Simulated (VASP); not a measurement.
Wanted: the native input for a VASP 6.6.1 run.

| Property | Result |
| --- | --- |
| Task | single point |
| Functional | PBEsol |
| Potentials or basis | VASP PAW PBE potentials, release 64 (Ti_sv, Ni) |
| Cutoff | 520 eV |
| k mesh | 16 × 16 × 16 |
| Occupations | gaussian, width 0.15 eV |
| Spin | collinear spin, ferromagnetic start |
| Starting moments | [0.31, 0.25] μB |
| Dipole correction | no |
| Further INCAR settings | ALGO = Normal; EDIFF = 1e-06; NBANDS = 22 |

The structure of TiNi lies in POSCAR:

```
TiNi
1.0
    3.0150000000      0.0000000000      0.0000000000
    0.0000000000      3.0150000000      0.0000000000
    0.0000000000      0.0000000000      3.0150000000
Ti Ni
1 1
Direct
    0.5957463133      0.5957463133      0.5957463133
    0.0000000000      0.0000000000      0.0000000000
```

This cell differs from its parent crystal: all Ti atoms moved -0.500 Å, as atom 1 towards its neighbour atom 2 (Ni) at 2.611 Å.

The input as run:

INCAR

```
ALGO = Normal ; EDIFF = 1E-6
ENCUT = 520 ; GGA = PS
ISIF = 2 ; ISMEAR = 0
ISPIN = 2 ; LASPH = True
LCHARG = False ; LMAXMIX = 4
LORBIT = 11 ; LREAL = False
LWAVE = False ; MAGMOM = 0.31 0.25
NBANDS = 22 ; NELM = 150
PREC = Accurate ; SIGMA = 0.15
```

KPOINTS

```
k-points
0
Gamma
  16 16 16
```

Potentials or basis: VASP PAW PBE potentials, release 64 (Ti_sv, Ni).

Command:

```sh
$ cat potpaw_PBE.64/Ti_sv/POTCAR potpaw_PBE.64/Ni/POTCAR > POTCAR
$ mpirun -np 1 vasp_std > vasp.out
```

Results of the run:

* Pressure: 5.3 GPa
* Largest force: 2.444 eV/Å
* Band gap on the k mesh: zero (filled and empty bands overlap)
* Net moment: 0.00 μB per cell
* Valence electrons inside the program's atomic spheres: Ti 10.37; Ni 9.47

Caveat: the cell differs from its parent crystal (all Ti atoms moved -0.500 Å, as atom 1 towards its neighbour atom 2 (Ni) at 2.611 Å); the cell stands under pressure; the PAW data sets were made with another functional, which shifts forces and pressure a little.

Run time: 3.9 min on 1 thread of Intel(R) Xeon(R) 6975P-C (Granite Rapids), on a shared host, peak memory 0.46 GiB.
